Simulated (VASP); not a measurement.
A run of VASP 6.6.1 is set up as follows.

File INCAR:

```
SYSTEM = Ti
  ALGO = All
  EDIFF = 1E-7
  EDIFFG = -0.04
  ENCUT = 550
  GGA = PE
  GGA_COMPAT = .FALSE.
  IBRION = 2
  ISEARCH = 1
  ISIF = 3
  ISMEAR = 0
  KPAR = 4
  LASPH = .TRUE.
  LCHARG = .FALSE.
  LREAL = .FALSE.
  LWAVE = .FALSE.
  NELM = 300
  NELMIN = 4
  NSW = 90
  PREC = Accurate
  SIGMA = 0.1
```

File KPOINTS:

```
k-points
0
G
  6 6 4
  0 0 0
```

File POSCAR:

```
Ti
1.0
    4.6115685341      0.0000000000      0.0000000000
   -2.3057842670      3.9937355018      0.0000000000
    0.0000000000      0.0000000000      4.2466938592
Ti
4
Direct
    0.0000000000      0.0000000000      0.2500000000
    0.0000000000      0.0000000000      0.7500000000
    0.3333333333      0.6666666667      0.7500000000
    0.6666666667      0.3333333333      0.2500000000
```

Potentials or basis: VASP PAW PBE potentials, release 64 (Ti_sv).

Command:

```bash
$ cat potpaw_PBE.64/Ti_sv/POTCAR > POTCAR
$ mpirun -np 4 vasp_std > vasp.out
```

Task: Estimate the relaxed volume.

Result: 19.90 Å³/atom.

Task: Estimate the space group after relaxing (to 0.1 Å).

Result: P6_3/mmc (No. 194).

Final structure:
```
Ti
1.0
     4.58648    0.00000    0.00000
    -2.29324    3.97201    0.00000
     0.00000    0.00000    4.36855
Ti
4
Direct
  0.00000 0.00000 0.25000
  0.00000 0.00000 0.75000
  0.33333 0.66667 0.75000
  0.66667 0.33333 0.25000
```

Caveat: the k points lie up to 0.36 Å⁻¹ apart in the final cell, too coarse for converged energies and pressures of a metal.

Run time: the PBE cell relaxation behind this (4 atoms in its input) took 5 min (wall time) on 4 MPI ranks of AMD EPYC 7R13 (Zen 3). The host was shared, so the time is rough.
